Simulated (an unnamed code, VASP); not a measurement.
# One calculation of Mg2NCl, two programs

```
Mg N Cl
1.0
     1.56275    0.90225    6.77882
    -1.56275    0.90225    6.77882
     0.00000   -1.80450    6.77882
Mg N Cl
2 1 1
Direct
  0.22282 0.22282 0.22282
  0.77719 0.77719 0.77719
  0.50000 0.50000 0.50000
  0.00000 0.00000 0.00000
```

Alike in both runs: task single point; functional PBE; k mesh 12 × 12 × 12; occupations gaussian, width 0.05 eV; no spin polarisation.

|  | VASP | unnamed code |
| --- | --- | --- |
| version | VASP 6.6.1 | unnamed code |
| potentials or method | VASP PAW PBE potentials, release 64 (Mg_sv, N, Cl) | scalar-relativistic, plane waves, PAW |
| plane-wave cutoff (eV) | 840 | 420 |
| valence electrons in the cell | 32 | 32 |

The unnamed code gave:

| Property | Result |
| --- | --- |
| gap on the k mesh at the Fermi level (eV) | 0.43 |
| least direct gap on the mesh (eV) | 0.43 |
| pressure (GPa) | 2.9 |
| traceless stress, the component that is largest in VASP (GPa) | -22.54 |
| rms of the force components (eV/Å) | 0.330 |

What did VASP give for the same quantities?

gap on the k mesh at the Fermi level (eV): 0.44; least direct gap on the mesh (eV): 0.44; pressure (GPa): 2.7; traceless stress, the component that is largest in VASP (GPa): -22.52; rms of the force components (eV/Å): 0.320.

Atom by atom the forces differ by 0.011 eV/Å (rms over components).
